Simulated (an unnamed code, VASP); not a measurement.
# Al2Ru: VASP beside the unnamed code

```
CELL_PARAMETERS angstrom
-1.58076 1.59698 4.25582
1.54638 -1.54672 4.22454
1.56145 1.52740 -4.23725
ATOMIC_POSITIONS crystal
Al 0.63676 0.68697 0.01611
Al 0.31209 0.36472 0.02644
Ru 0.00039 0.99381 0.02013
```

Change from the starting cell: all atoms moved at random (sigma 0.07 Å), cell strained at random (1 %).

Alike in both runs: task single point; functional r2SCAN; k mesh 10 × 10 × 12; occupations gaussian, width 0.1 eV; no spin polarisation.

|  | VASP | unnamed code |
| --- | --- | --- |
| version | VASP 6.6.1 | unnamed code |
| potentials or method | VASP PAW PBE potentials, release 64 (Al, Ru_pv) | scalar-relativistic, plane waves, PAW |
| plane-wave cutoff (eV) | 520 | 500 |
| valence electrons in the cell | 20 | 22 |

|  | VASP | unnamed code | unnamed code less VASP |
| --- | --- | --- | --- |
| gap on the k mesh at the Fermi level (eV) | 0.14 | 0.14 | -0.004 |
| least direct gap on the mesh (eV) | 0.66 | 0.66 | -0.005 |
| pressure (GPa) | -0.1 | 0.0 | +0.10 |
| traceless stress, the component that is largest in VASP (GPa) | -3.99 | -3.93 | +0.053 |
| rms of the force components (eV/Å) | 0.595 | 0.596 | +0.0009 |

VASP's potentials were made for PBE, not for r2SCAN. Atom by atom the forces differ by 0.008 eV/Å (rms over components). VASP's potentials hold 20 valence electrons a cell and the unnamed code's 22, so a difference there can come from the potentials and not from the codes.

Run times:

|  | VASP | unnamed code |
| --- | --- | --- |
| wall time | not given | 24 s |
| run on | 1 core | 1 thread |
| processor | Intel Xeon Platinum 8259CL (Skylake/Cascade Lake) | AMD EPYC 9R45 (Zen 5) |
| launch command | `mpirun -np 1 vasp_std > vasp.out` | `dft run input.yaml --threads 1 --pin off --max-ram 2560MiB --backend cpu --events-out ev --progress --plain --runs-dir out` |

Each time is that of a single run on a host shared with other jobs, which can slow it. A run may also have computed things that aren't shown. The unnamed code was a development build.
